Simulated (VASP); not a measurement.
The system is LuNb2Br3.

```
CELL_PARAMETERS angstrom
6.32305 0.00000 0.00000
-3.16153 5.47592 0.00000
0.00000 0.00000 4.80307
ATOMIC_POSITIONS crystal
Lu 0.00000 0.00000 0.00000
Nb 0.66667 0.33333 0.00000
Nb 0.33333 0.66667 0.00000
Br 0.50000 0.50000 0.50000
Br 0.50000 0.00000 0.50000
Br 0.00000 0.50000 0.50000
```

The cell was generated, and may not be a known phase.

* Program: VASP 6.6.1
* Task: relaxation of cell and atoms
* Functional: PBE
* Potentials or basis: VASP PAW PBE potentials, release 64 (Lu, Nb_sv, Br)
* Cutoff: 600 eV
* k mesh: 3 × 3 × 4
* Occupations: gaussian, width 0.1 eV
* Spin: no spin polarisation

At the start: pressure -7.6 GPa; volume 27.72 Å³/atom.

**Question.** Where does the relaxation end?

**Answer.** Over 6 steps the energy falls by 156.4 meV/atom and the volume is 23.26 Å³/atom (-16.1 %); space group P6/mmm (No. 191, to 0.1 Å) before and after.

The path:
```tsv
step	energy change (eV)	largest force (eV/Å)	pressure (GPa)	volume (Å³)
1	0.0000	0.0000	-7.56	166.30
2	-0.9051	0.0000	1.39	136.67
3	-0.9087	0.0000	0.59	138.14
4	-0.9380	0.0000	0.27	138.80
5	-0.9381	0.0000	0.27	138.78
6	-0.9386	0.0000	-0.07	139.55
```

Final structure:
```
Lu Nb Br
1.0
     6.10618    0.00000    0.00000
    -3.05309    5.28811    0.00000
     0.00000    0.00000    4.32182
Lu Nb Br
1 2 3
Direct
  0.00000 0.00000 0.00000
  0.66667 0.33333 0.00000
  0.33333 0.66667 0.00000
  0.50000 0.50000 0.50000
  0.50000 0.00000 0.50000
  0.00000 0.50000 0.50000
```

Caveat: the k points lie up to 0.40 Å⁻¹ apart in the final cell, too coarse for converged energies and pressures of a metal; the volume moved by over 15 % at a fixed basis, so the end points are rough.

Cost: the PBE cell relaxation behind this (6 atoms in its input) took 15 min on one MPI rank of Intel Xeon Platinum 8259CL (Skylake/Cascade Lake). The command was `mpirun -np 1 vasp_std > vasp.out`. The host was shared with other jobs.
